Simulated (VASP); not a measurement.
# MoS2 in VASP: single point with PBEsol+D3(BJ)

Aim: the single point of MoS2 with PBEsol+D3(BJ).

Program: VASP 6.6.1. These are calculated values, not measurements. Logs are shortened: lines on timing, memory, paths and dates and some standing lists are left out, and cuts for length are marked.

### Step 1. The cell of the first run

The cell holds a sheet with vacuum, 3 atoms: a = 3.117 Å, b = 3.117 Å, c = 30.040 Å, α = 90.00°, β = 90.00°, γ = 120.00°.

### Step 2. Single point, PBEsol+D3(BJ)

File INCAR:

```
PREC = Accurate
ENCUT = 400
EDIFF = 1E-6
ISMEAR = 0
SIGMA = 0.03
LREAL = False
LASPH = True
NELM = 120
ALGO = Normal
ISIF = 2
LWAVE = False
LCHARG = True
LDIPOL = True
IDIPOL = 3
DIPOL = 0.5 0.5 0.285
GGA = PS
IVDW = 12
LELF = True
LVHAR = True
LVACPOTAV = True
NBANDS = 20
GGA_COMPAT = False
NELMDL = -8
```

File KPOINTS:

```
Automatic mesh
0
Gamma
  12 12 1
```

File POSCAR:

```
MoS2
1.0
    3.1168841604      0.0000000000      0.0000000000
   -1.5584420802      2.6993008636      0.0000000000
    0.0000000000      0.0000000000     30.0399999981
S Mo
2 1
Direct
    0.6666666667      0.3333333333      0.2328845252
    0.6666666667      0.3333333333      0.3370222657
    0.3333333333      0.6666666667      0.2849533955
```

Potentials or basis: VASP PAW PBE potentials, release 64 (S, Mo_sv).

Run with:

```bash
$ cat potpaw_PBE.64/S/POTCAR potpaw_PBE.64/Mo_sv/POTCAR > POTCAR
$ mpirun -np 1 vasp_std > vasp.out
```

OUTCAR:

```text
PREC = Accurate
   ENCUT = 400
   EDIFF = 1E-6
   ISMEAR = 0
   LREAL = False
   LASPH = True
   NELM = 120
   ISIF = 2
   GGA = PS
   IVDW = 12
   NELMDL = -8
 IVDW          = 12

 ion  position               nearest neighbor table
   1  0.667  0.333  0.233-   3 2.38   3 2.38   3 2.38
   2  0.667  0.333  0.337-   3 2.38   3 2.38   3 2.38
   3  0.333  0.667  0.285-   2 2.38   2 2.38   2 2.38   1 2.38   1 2.38   1 2.38

  LATTYP: Found a hexagonal cell.
 ALAT       =     3.1168841604
 C/A-ratio  =     9.6378301060

  Lattice vectors:

 A1 = (   3.1168841604,   0.0000000000,   0.0000000000)
 A2 = (  -1.5584420802,   2.6993008636,   0.0000000000)
 A3 = (   0.0000000000,   0.0000000000,  30.0399999981)

Analysis of symmetry for initial positions (statically):
=====================================================================
 Subroutine PRICEL returns:
 Original cell was already a primitive cell.

 Routine SETGRP: Setting up the symmetry group for a
 hexagonal supercell.

 Subroutine GETGRP returns: Found 12 space group operations
 (whereof  6 operations were pure point group operations)
 out of a pool of 24 trial point group operations.

The static configuration has the point symmetry C_3v.
 The point group associated with its full space group is D_3h.

Analysis of symmetry for dynamics (positions and initial velocities):
=====================================================================
 Subroutine PRICEL returns:
 Original cell was already a primitive cell.

 Routine SETGRP: Setting up the symmetry group for a
 hexagonal supercell.

 Subroutine GETGRP returns: Found 12 space group operations
 (whereof  6 operations were pure point group operations)
 out of a pool of 24 trial point group operations.

The dynamic configuration has the point symmetry C_3v.
 The point group associated with its full space group is D_3h.

 Subroutine INISYM returns: Found 12 space group operations
 (whereof  6 operations are pure point group operations),
 and found     1 'primitive' translations

----------------------------------------------------------------------------------------

                                     Primitive cell

  volume of cell :     252.7388

  direct lattice vectors                    reciprocal lattice vectors
     3.116884160  0.000000000  0.000000000     0.320833226  0.185233149  0.000000000
    -1.558442080  2.699300864  0.000000000     0.000000000  0.370466299  0.000000000
     0.000000000  0.000000000 30.039999998     0.000000000  0.000000000  0.033288948

  length of vectors
     3.116884160  3.116884160 30.039999998     0.370466299  0.370466299  0.033288948

  position of ions in fractional coordinates (direct lattice)
     0.666666667  0.333333333  0.232884525
     0.666666667  0.333333333  0.337022266
     0.333333333  0.666666667  0.284953395

  ion indices of the primitive-cell ions
   primitive index   ion index
                 1           1
                 2           2
                 3           3

----------------------------------------------------------------------------------------

 KPOINTS: Automatic mesh

Automatic generation of k-mesh.
 Grid dimensions read from file:
 generate k-points for:   12   12    1

 Generating k-lattice:

  Cartesian coordinates                     Fractional coordinates (reciprocal lattice)
     0.026736102  0.015436096  0.000000000     0.083333333  0.000000000  0.000000000
     0.000000000  0.030872192  0.000000000     0.000000000  0.083333333  0.000000000
     0.000000000  0.000000000  0.033288948     0.000000000  0.000000000  1.000000000

  Length of vectors
     0.030872192  0.030872192  0.033288948

  Shift w.r.t. Gamma in fractional coordinates (k-lattice)
     0.000000000  0.000000000  0.000000000

 Subroutine IBZKPT returns following result:
 ===========================================

 Found     19 irreducible k-points:

 Following reciprocal coordinates:
            Coordinates               Weight
  0.000000  0.000000  0.000000      1.000000
  0.083333 -0.000000  0.000000      6.000000
  0.166667 -0.000000  0.000000      6.000000
  0.250000 -0.000000  0.000000      6.000000
  0.333333 -0.000000  0.000000      6.000000
  0.416667 -0.000000  0.000000      6.000000
[... 11 lines left out ...]
  0.333333  0.250000  0.000000     12.000000
  0.333333  0.333333  0.000000      2.000000
   k-points           NKPTS =     19   k-points in BZ     NKDIM =     19   number of bands    NBANDS=     20
   number of dos      NEDOS =    301   number of ions     NIONS =      3
   total plane-waves  NPLWV =  78400
   dimension x,y,z NGX =    20 NGY =   20 NGZ =  196
   dimension x,y,z NGXF=    40 NGYF=   40 NGZF=  392
   ions per type =               2   1
   NGX,Y,Z   is equivalent  to a cutoff of  10.67, 10.67, 10.85 a.u.
   NGXF,Y,Z  is equivalent  to a cutoff of  21.33, 21.33, 21.69 a.u.
 SYSTEM =  unknown system
   PREC   = accura    normal or accurate (medium, high low for compatibility)
   ISTART =      0    job   : 0-new  1-cont  2-samecut
   ICHARG =      2    charge: 1-file 2-atom 10-const
   ISPIN  =      1    spin polarized calculation?
   LNONCOLLINEAR =      F non collinear calculations
   LSORBIT =      F    spin-orbit coupling
   LASPH  =      T    aspherical Exc in radial PAW
   ENCUT  =  400.0 eV  29.40 Ry    5.42 a.u.   5.08  5.08 48.99*2*pi/ulx,y,z
   NELM   =    120;   NELMIN=  2; NELMDL= -8     # of ELM steps
   EDIFF  = 0.1E-05   stopping-criterion for ELM
   LREAL  =      F    real-space projection
   EDIFFG = 0.1E-04   stopping-criterion for IOM
   NSW    =      0    number of steps for IOM
   IBRION =     -1    ionic relax: 0-MD 1-quasi-New 2-CG
   NFREE  =      0    steps in history (QN), initial steepest desc. (CG)
   ISIF   =      2    stress and relaxation
   ISYM   =      2    0-nonsym 1-usesym 2-fastsym
   POTIM  = 0.5000    time-step for ionic-motion
   TEBEG  =    0.0;   TEEND  =   0.0 temperature during run
   PSTRESS=    0.0 pullay stress
   NELECT =      26.0000    total number of electrons
   NUPDOWN=      -1.0000    fix difference up-down
   EMIN   =  10.00;   EMAX   =-10.00  energy-range for DOS
   EFERMI =   0.00;   METHOD = LEGACY
   ISMEAR =     0;   SIGMA  =   0.03  broadening in eV -4-tet -1-fermi 0-gaus
   EFERMI_NEDOS =   21; number of points for ismear=-14 and -15
   IALGO  =     38    algorithm
   IMIX   =      4    mixing-type and parameters
     AMIX     =   0.40;   BMIX     =  1.00
     AMIX_MAG =   1.60;   BMIX_MAG =  1.00
  volume/ion in A,a.u.               =      84.25       568.52
  Fermi-wavevector in a.u.,A,eV,Ry     =   0.767082  1.449575  8.005876  0.588415
  Thomas-Fermi vector in A             =   1.867561
   LORBIT       =      0    0 simple, 1 ext, 2 COOP (PROOUT), +10 PAW based schemes
   GGA     = PS    functional components
   LHFCALC =     F    Hartree Fock is set to
   AEXX    =    0.0000 exact exchange contribution
   IVDW    =    12    specifies the selected vdW correction
   LEPSILON=     F    determine dielectric tensor
   LRPA    =     F    only Hartree local field effects (RPA)
 non-spin polarized calculation
 Gauss-broadening in eV      SIGMA  =   0.03
  energy-cutoff  :      400.00
  volume of cell :      252.74
 maximum number of plane-waves:      4627
   NGX = 11   NGY = 11   NGZ = 97

 dipolmoment           0.000000      0.000000     -0.000006 electrons x Angstroem

 number of electron      26.0000002 magnetization

 dipolmoment           0.000000      0.000000      0.000003 electrons x Angstroem

 Free energy of the ion-electron system (eV)
  ---------------------------------------------------
  ext. energy  EPLUGINS =         0.00000000
  ---------------------------------------------------
  free energy    TOTEN  =       -23.41710898 eV

  energy without entropy =      -23.41710898  energy(sigma->0) =      -23.41710898

 E-fermi :  -2.8935     XC(G=0):  -2.6211

 val. band max:       -3.2269131895   @ k =   0.3333   0.3333   0.0000
 cond. band min:      -1.3260869719   @ k =   0.3333   0.3333   0.0000
 fundamental gap:      1.9008262176
 Fermi energy:        -2.8935087331

 k-point     1 :       0.0000    0.0000    0.0000
  band No.  band energies     occupation
      1     -63.9056      2.00000
      2     -38.1392      2.00000
      3     -37.8426      2.00000
      4     -37.8426      2.00000
      5     -17.5325      2.00000
      6     -16.1748      2.00000
[... 12 lines left out ...]
     19       2.3772      0.00000
     20       2.7444      0.00000

 k-point     2 :       0.0833   -0.0000    0.0000
  band No.  band energies     occupation
      1     -63.9022      2.00000
      2     -38.1328      2.00000
      3     -37.8748      2.00000
      4     -37.8499      2.00000
      5     -17.4192      2.00000
      6     -16.1277      2.00000
[... 12 lines left out ...]
     19       2.5194      0.00000
     20       2.8948      0.00000

 k-point     3 :       0.1667   -0.0000    0.0000
  band No.  band energies     occupation
      1     -63.8931      2.00000
      2     -38.1153      2.00000
      3     -37.9623      2.00000
      4     -37.8697      2.00000
      5     -17.0963      2.00000
      6     -15.9937      2.00000
[... 12 lines left out ...]
     19       2.9359      0.00000
     20       3.3246      0.00000

 k-point     4 :       0.2500   -0.0000    0.0000
  band No.  band energies     occupation
      1     -63.8805      2.00000
      2     -38.0912      2.00000
      3     -38.0800      2.00000
      4     -37.8966      2.00000
      5     -16.6156      2.00000
      6     -15.7958      2.00000
[... 314 lines left out ...]
 k-point    18 :       0.3333    0.2500    0.0000
  band No.  band energies     occupation
      1     -63.8507      2.00000
      2     -38.2292      2.00000
      3     -38.0864      2.00000
      4     -38.0342      2.00000
      5     -15.2003      2.00000
      6     -15.1869      2.00000
[... 12 lines left out ...]
     19       5.0964      0.00000
     20       6.1651      0.00000

 k-point    19 :       0.3333    0.3333    0.0000
  band No.  band energies     occupation
      1     -63.8490      2.00000
      2     -38.1938      2.00000
      3     -38.1414      2.00000
      4     -38.0310      2.00000
      5     -15.1382      2.00000
      6     -15.1086      2.00000
[... 12 lines left out ...]
     19       4.3902      0.00000
     20       6.4558      0.00000

------------------------ aborting loop because EDIFF is reached ----------------------------------------

 Edisp (eV)   -0.74966

 E8    (eV) :    -0.4917

  FORCE on cell =-STRESS in cart. coord.  units (eV):
  Direction    XX          YY          ZZ          XY          YZ          ZX
  --------------------------------------------------------------------------------------
  -------------------------------------------------------------------------------------
  Total      -0.09251    -0.09251    -0.11328     0.00000     0.00000     0.00000
  in kB      -0.58645    -0.58645    -0.71811     0.00000     0.00000     0.00000
  external pressure =       -0.63 kB  Pullay stress =        0.00 kB

 VOLUME and BASIS-vectors are now :
 -----------------------------------------------------------------------------
  energy-cutoff  :      400.00
  volume of cell :      252.74
      direct lattice vectors                 reciprocal lattice vectors
     3.116884160  0.000000000  0.000000000     0.320833226  0.185233149  0.000000000
    -1.558442080  2.699300864  0.000000000     0.000000000  0.370466299  0.000000000
     0.000000000  0.000000000 30.039999998     0.000000000  0.000000000  0.033288948

 POSITION                                       TOTAL-FORCE (eV/Angst)
 -----------------------------------------------------------------------------------
      1.55844      0.89977      6.99585         0.000000      0.000000     -0.000682
      1.55844      0.89977     10.12415         0.000000     -0.000000      0.000682
     -0.00000      1.79953      8.56000        -0.000000      0.000000      0.000000
 -----------------------------------------------------------------------------------
    total drift:                                0.000001     -0.000001      0.000047

  FREE ENERGIE OF THE ION-ELECTRON SYSTEM (eV)
  ---------------------------------------------------
  free  energy   TOTEN  =       -24.1667659136 eV

  energy  without entropy=      -24.1667659136  energy(sigma->0) =      -24.16676591

 vacuum level on the upper side and lower side of the slab         2.681         2.680
```

Run time: 2.6 min. Hardware: 1 thread of Intel Xeon 8481C, shared host; peak memory 0.3 GiB.

Results:

```yaml
Free_energy: -24.1668 eV
Band_gap_on_the_k_mesh: 1.90 eV
Dispersion_energy_per_atom: -0.250 eV
```

Levels at points of the mesh, in eV from the valence-band top:
```csv
k point,band 9,band 10,band 11,band 12,band 13,band 14,band 15,band 16,band 17,band 18
"(0.00, 0.00, 0.00)",-2.59,-1.95,-1.42,-1.42,-0.17,2.95,2.95,3.21,3.21,5.50
"(0.50, 0.00, 0.00)",-4.23,-3.20,-2.01,-0.83,-0.68,2.50,2.98,3.98,4.53,6.25
```

Caveat: the PAW data sets were made with another functional, which shifts forces and pressure a little.
